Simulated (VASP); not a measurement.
# Zr in VASP: single point with PBEsol+D3(BJ)

Aim: the single point of Zr with PBEsol+D3(BJ).

All numbers are computed with VASP 6.6.1; they aren't measurements. Logs are shortened: lines on timing, memory, paths and dates and some standing lists are left out, and cuts for length are marked.

### Step 1. The cell of the first run

The cell holds a slab with vacuum, 3 atoms: a = 3.124 Å, b = 3.124 Å, c = 25.070 Å, α = 90.00°, β = 90.00°, γ = 120.00°.

### Step 2. Single point, PBEsol+D3(BJ)

INCAR

```
SYSTEM = Zr
  PREC = Accurate
  ENCUT = 400
  EDIFF = 1E-6
  ISMEAR = 1
  SIGMA = 0.1
  LREAL = .FALSE.
  LASPH = .TRUE.
  NELM = 120
  ALGO = Normal
  ISIF = 2
  LWAVE = .FALSE.
  LCHARG = .FALSE.
  LDIPOL = .TRUE.
  IDIPOL = 3
  DIPOL = 0.5 0.5 0.378
  GGA = PS
  IVDW = 12
  NBANDS = 25
  GGA_COMPAT = .FALSE.
  NELMDL = -8
```

KPOINTS

```
regular mesh
0
G
  12 12 1
  0 0 0
```

POSCAR

```
Zr
1.0
    3.1238470844      0.0000000000      0.0000000000
   -1.5619235422      2.7053309326      0.0000000000
    0.0000000000      0.0000000000     25.0698156247
Zr
3
Direct
    0.3333333333      0.6666666667      0.2792202426
    0.6666666667      0.3333333333      0.3755672119
    0.3333333333      0.6666666667      0.4778845145
```

Potentials or basis: VASP PAW PBE potentials, release 64 (Zr_sv).

Started as:

```sh
$ cat potpaw_PBE.64/Zr_sv/POTCAR > POTCAR
$ mpirun -np 1 vasp_std > vasp.out
```

OUTCAR:

```text
SYSTEM = Zr
   PREC = Accurate
   ENCUT = 400
   EDIFF = 1E-6
   ISMEAR = 1
   LREAL = .FALSE.
   LASPH = .TRUE.
   NELM = 120
   ISIF = 2
   GGA = PS
   IVDW = 12
   NELMDL = -8
 IVDW          = 12

 ion  position               nearest neighbor table
   1  0.333  0.667  0.279-   2 3.01   2 3.01   2 3.01
   2  0.667  0.333  0.376-   1 3.01   1 3.01   1 3.01   3 3.14   3 3.14   3 3.14
   3  0.333  0.667  0.478-   2 3.14   2 3.14   2 3.14

  LATTYP: Found a hexagonal cell.
 ALAT       =     3.1238470844
 C/A-ratio  =     8.0253017985

  Lattice vectors:

 A1 = (   3.1238470844,   0.0000000000,   0.0000000000)
 A2 = (  -1.5619235422,   2.7053309326,   0.0000000000)
 A3 = (   0.0000000000,   0.0000000000,  25.0698156247)

Analysis of symmetry for initial positions (statically):
=====================================================================
 Subroutine PRICEL returns:
 Original cell was already a primitive cell.

 Routine SETGRP: Setting up the symmetry group for a
 hexagonal supercell.

 Subroutine GETGRP returns: Found  6 space group operations
 (whereof  6 operations were pure point group operations)
 out of a pool of 24 trial point group operations.

The static configuration has the point symmetry C_3v.

Analysis of symmetry for dynamics (positions and initial velocities):
=====================================================================
 Subroutine PRICEL returns:
 Original cell was already a primitive cell.

 Routine SETGRP: Setting up the symmetry group for a
 hexagonal supercell.

 Subroutine GETGRP returns: Found  6 space group operations
 (whereof  6 operations were pure point group operations)
 out of a pool of 24 trial point group operations.

The dynamic configuration has the point symmetry C_3v.

 Subroutine INISYM returns: Found  6 space group operations
 (whereof  6 operations are pure point group operations),
 and found     1 'primitive' translations

----------------------------------------------------------------------------------------

                                     Primitive cell

  volume of cell :     211.8660

  direct lattice vectors                    reciprocal lattice vectors
     3.123847084  0.000000000  0.000000000     0.320118102  0.184820272  0.000000000
    -1.561923542  2.705330933  0.000000000     0.000000000  0.369640545  0.000000000
     0.000000000  0.000000000 25.069815625     0.000000000  0.000000000  0.039888606

  length of vectors
     3.123847084  3.123847084 25.069815625     0.369640545  0.369640545  0.039888606

  position of ions in fractional coordinates (direct lattice)
     0.333333333  0.666666667  0.279220243
     0.666666667  0.333333333  0.375567212
     0.333333333  0.666666667  0.477884514

  ion indices of the primitive-cell ions
   primitive index   ion index
                 1           1
                 2           2
                 3           3

----------------------------------------------------------------------------------------

 KPOINTS: regular mesh

Automatic generation of k-mesh.
 Grid dimensions read from file:
 generate k-points for:   12   12    1

 Generating k-lattice:

  Cartesian coordinates                     Fractional coordinates (reciprocal lattice)
     0.026676509  0.015401689  0.000000000     0.083333333 -0.000000000  0.000000000
     0.000000000  0.030803379  0.000000000     0.000000000  0.083333333  0.000000000
     0.000000000  0.000000000  0.039888606     0.000000000  0.000000000  1.000000000

  Length of vectors
     0.030803379  0.030803379  0.039888606

  Shift w.r.t. Gamma in fractional coordinates (k-lattice)
     0.000000000  0.000000000  0.000000000

 Subroutine IBZKPT returns following result:
 ===========================================

 Found     19 irreducible k-points:

 Following reciprocal coordinates:
            Coordinates               Weight
  0.000000  0.000000  0.000000      1.000000
  0.083333  0.000000  0.000000      6.000000
  0.166667  0.000000  0.000000      6.000000
  0.250000  0.000000  0.000000      6.000000
  0.333333  0.000000  0.000000      6.000000
  0.416667  0.000000  0.000000      6.000000
[... 11 lines left out ...]
  0.333333  0.250000  0.000000     12.000000
  0.333333  0.333333  0.000000      2.000000
   k-points           NKPTS =     19   k-points in BZ     NKDIM =     19   number of bands    NBANDS=     25
   number of dos      NEDOS =    301   number of ions     NIONS =      3
   total plane-waves  NPLWV =  67200
   dimension x,y,z NGX =    20 NGY =   20 NGZ =  168
   dimension x,y,z NGXF=    40 NGYF=   40 NGZF=  336
   ions per type =               3
   NGX,Y,Z   is equivalent  to a cutoff of  10.64, 10.64, 11.14 a.u.
   NGXF,Y,Z  is equivalent  to a cutoff of  21.29, 21.29, 22.28 a.u.
 SYSTEM =  Zr
   PREC   = accura    normal or accurate (medium, high low for compatibility)
   ISTART =      0    job   : 0-new  1-cont  2-samecut
   ICHARG =      2    charge: 1-file 2-atom 10-const
   ISPIN  =      1    spin polarized calculation?
   LNONCOLLINEAR =      F non collinear calculations
   LSORBIT =      F    spin-orbit coupling
   LASPH  =      T    aspherical Exc in radial PAW
   ENCUT  =  400.0 eV  29.40 Ry    5.42 a.u.   5.09  5.09 40.88*2*pi/ulx,y,z
   NELM   =    120;   NELMIN=  2; NELMDL= -8     # of ELM steps
   EDIFF  = 0.1E-05   stopping-criterion for ELM
   LREAL  =      F    real-space projection
   EDIFFG = 0.1E-04   stopping-criterion for IOM
   NSW    =      0    number of steps for IOM
   IBRION =     -1    ionic relax: 0-MD 1-quasi-New 2-CG
   NFREE  =      0    steps in history (QN), initial steepest desc. (CG)
   ISIF   =      2    stress and relaxation
   ISYM   =      2    0-nonsym 1-usesym 2-fastsym
   POTIM  = 0.5000    time-step for ionic-motion
   TEBEG  =    0.0;   TEEND  =   0.0 temperature during run
   PSTRESS=    0.0 pullay stress
   NELECT =      36.0000    total number of electrons
   NUPDOWN=      -1.0000    fix difference up-down
   EMIN   =  10.00;   EMAX   =-10.00  energy-range for DOS
   EFERMI =   0.00;   METHOD = LEGACY
   ISMEAR =     1;   SIGMA  =   0.10  broadening in eV -4-tet -1-fermi 0-gaus
   EFERMI_NEDOS =   21; number of points for ismear=-14 and -15
   IALGO  =     38    algorithm
   IMIX   =      4    mixing-type and parameters
     AMIX     =   0.40;   BMIX     =  1.00
     AMIX_MAG =   1.60;   BMIX_MAG =  1.00
  volume/ion in A,a.u.               =      70.62       476.58
  Fermi-wavevector in a.u.,A,eV,Ry     =   0.906752  1.713513 11.186701  0.822199
  Thomas-Fermi vector in A             =   2.030477
   LORBIT       =      0    0 simple, 1 ext, 2 COOP (PROOUT), +10 PAW based schemes
   GGA     = PS    functional components
   LHFCALC =     F    Hartree Fock is set to
   AEXX    =    0.0000 exact exchange contribution
   IVDW    =    12    specifies the selected vdW correction
   LEPSILON=     F    determine dielectric tensor
   LRPA    =     F    only Hartree local field effects (RPA)
 non-spin polarized calculation
 Methfessel and Paxton  Order N= 1 SIGMA  =   0.10
  energy-cutoff  :      400.00
  volume of cell :      211.87
 maximum number of plane-waves:      3875
   NGX = 11   NGY = 11   NGZ = 81

 dipolmoment           0.000000      0.000000      0.007038 electrons x Angstroem

 number of electron      36.0000000 magnetization

 dipolmoment           0.000000      0.000000     -0.007247 electrons x Angstroem

 Free energy of the ion-electron system (eV)
  ---------------------------------------------------
  ext. energy  EPLUGINS =         0.00000000
  ---------------------------------------------------
  free energy    TOTEN  =       -25.34894697 eV

  energy without entropy =      -25.34498675  energy(sigma->0) =      -25.34762689

 E-fermi :   0.0083     XC(G=0):  -4.3426

 val. band max:        0.0061129282   @ k =   0.5000   0.0000   0.0000
 cond. band min:       0.0231493058   @ k =   0.0833   0.0000   0.0000
 fundamental gap:      0.0170363776
 Fermi energy:         0.0083346047

 k-point     1 :       0.0000    0.0000    0.0000
  band No.  band energies     occupation
      1     -48.5774      2.00000
      2     -48.5472      2.00000
      3     -48.0991      2.00000
      4     -27.0096      2.00000
      5     -26.6986      2.00000
      6     -26.1260      2.00000
[... 17 lines left out ...]
     24       1.5481     -0.00000
     25       1.5481     -0.00000

 k-point     2 :       0.0833    0.0000    0.0000
  band No.  band energies     occupation
      1     -48.5686      2.00000
      2     -48.5382      2.00000
      3     -48.0914      2.00000
      4     -26.9895      2.00000
      5     -26.6947      2.00000
      6     -26.1951      2.00000
[... 17 lines left out ...]
     24       1.5171     -0.00000
     25       1.7249     -0.00000

 k-point     3 :       0.1667    0.0000    0.0000
  band No.  band energies     occupation
      1     -48.5443      2.00000
      2     -48.5136      2.00000
      3     -48.0704      2.00000
      4     -26.9353      2.00000
      5     -26.6890      2.00000
      6     -26.3797      2.00000
[... 17 lines left out ...]
     24       1.7910     -0.00000
     25       2.2311      0.00000

 k-point     4 :       0.2500    0.0000    0.0000
  band No.  band energies     occupation
      1     -48.5112      2.00000
      2     -48.4795      2.00000
      3     -48.0416      2.00000
      4     -26.8748      2.00000
      5     -26.7057      2.00000
      6     -26.6003      2.00000
[... 17 lines left out ...]
     24       2.4662      0.00000
     25       2.7114      0.00000

 k-point     5 :       0.3333    0.0000    0.0000
  band No.  band energies     occupation
      1     -48.4779      2.00000
      2     -48.4450      2.00000
      3     -48.0126      2.00000
      4     -26.9277      2.00000
      5     -26.8472      2.00000
      6     -26.7517      2.00000
[... 17 lines left out ...]
     24       2.9044      0.00000
     25       3.0554      0.00000

 k-point     6 :       0.4167    0.0000    0.0000
  band No.  band energies     occupation
      1     -48.4535      2.00000
      2     -48.4193      2.00000
      3     -47.9913      2.00000
      4     -27.0627      2.00000
      5     -27.0071      2.00000
      6     -26.8299      2.00000
[... 17 lines left out ...]
     24       3.4819      0.00000
     25       3.8360      0.00000
[... 253 lines left out ...]
 k-point    16 :       0.4167    0.1667    0.0000
  band No.  band energies     occupation
      1     -48.4368      2.00000
      2     -48.4018      2.00000
      3     -47.9766      2.00000
      4     -27.0377      2.00000
      5     -26.9901      2.00000
      6     -26.8139      2.00000
[... 17 lines left out ...]
     24       3.7120      0.00000
     25       4.0426      0.00000

 k-point    17 :       0.2500    0.2500    0.0000
  band No.  band energies     occupation
      1     -48.4446      2.00000
      2     -48.4100      2.00000
      3     -47.9834      2.00000
      4     -26.9485      2.00000
      5     -26.8835      2.00000
      6     -26.7829      2.00000
[... 17 lines left out ...]
     24       3.1218      0.00000
     25       3.3353      0.00000

 k-point    18 :       0.3333    0.2500    0.0000
  band No.  band energies     occupation
      1     -48.4324      2.00000
      2     -48.3971      2.00000
      3     -47.9727      2.00000
      4     -26.9503      2.00000
      5     -26.9017      2.00000
      6     -26.7771      2.00000
[... 17 lines left out ...]
     24       3.6153      0.00000
     25       3.7340      0.00000

 k-point    19 :       0.3333    0.3333    0.0000
  band No.  band energies     occupation
      1     -48.4280      2.00000
      2     -48.3924      2.00000
      3     -47.9688      2.00000
      4     -26.8732      2.00000
      5     -26.8170      2.00000
      6     -26.7676      2.00000
[... 17 lines left out ...]
     24       3.7191      0.00000
     25       3.8225      0.00000

------------------------ aborting loop because EDIFF is reached ----------------------------------------

 vacuum level on the upper side and lower side of the slab       (xc-potential included)        -0.237        -0.076

 Edisp (eV)   -1.16803

 E8    (eV) :    -0.8815

  FORCE on cell =-STRESS in cart. coord.  units (eV):
  Direction    XX          YY          ZZ          XY          YZ          ZX
  --------------------------------------------------------------------------------------
  -------------------------------------------------------------------------------------
  Total      -1.61528    -1.61528    -0.02461     0.00000     0.00000     0.00000
  in kB     -12.21511   -12.21511    -0.18610     0.00000     0.00000     0.00000
  external pressure =       -8.21 kB  Pullay stress =        0.00 kB

 VOLUME and BASIS-vectors are now :
 -----------------------------------------------------------------------------
  energy-cutoff  :      400.00
  volume of cell :      211.87
      direct lattice vectors                 reciprocal lattice vectors
     3.123847084  0.000000000  0.000000000     0.320118102  0.184820272  0.000000000
    -1.561923542  2.705330933  0.000000000     0.000000000  0.369640545  0.000000000
     0.000000000  0.000000000 25.069815625     0.000000000  0.000000000  0.039888606

 POSITION                                       TOTAL-FORCE (eV/Angst)
 -----------------------------------------------------------------------------------
     -0.00000      1.80355      7.00000         0.000000      0.000000     -0.258535
      1.56192      0.90178      9.41540         0.000000     -0.000000      0.459854
     -0.00000      1.80355     11.98048        -0.000000     -0.000000     -0.201320
 -----------------------------------------------------------------------------------
    total drift:                                0.000000     -0.000000      0.000056

  FREE ENERGIE OF THE ION-ELECTRON SYSTEM (eV)
  ---------------------------------------------------
  free  energy   TOTEN  =       -26.5169799032 eV

  energy  without entropy=      -26.5130196857  energy(sigma->0) =      -26.51565983

 vacuum level on the upper side and lower side of the slab         4.111         4.268
```

Run time: 2.5 min. Hardware: 1 thread of Intel Xeon (Emerald Rapids), shared host; peak memory 0.27 GiB.

What came out:

| Quantity | Value |
| --- | --- |
| Free energy | -26.5170 eV |
| Largest force | 0.460 eV/Å |
| Band gap on the k mesh | zero (bands 18 and 19 overlap by 1.04 eV) |
| Dispersion energy per atom | -0.389 eV |

Forces on the atoms (eV/Å):
```
Zr   0.000  0.000 -0.259
Zr   0.000  0.000  0.460
Zr   0.000  0.000 -0.201
```

Caveat: the PAW data sets were made with another functional, which shifts forces and pressure a little.
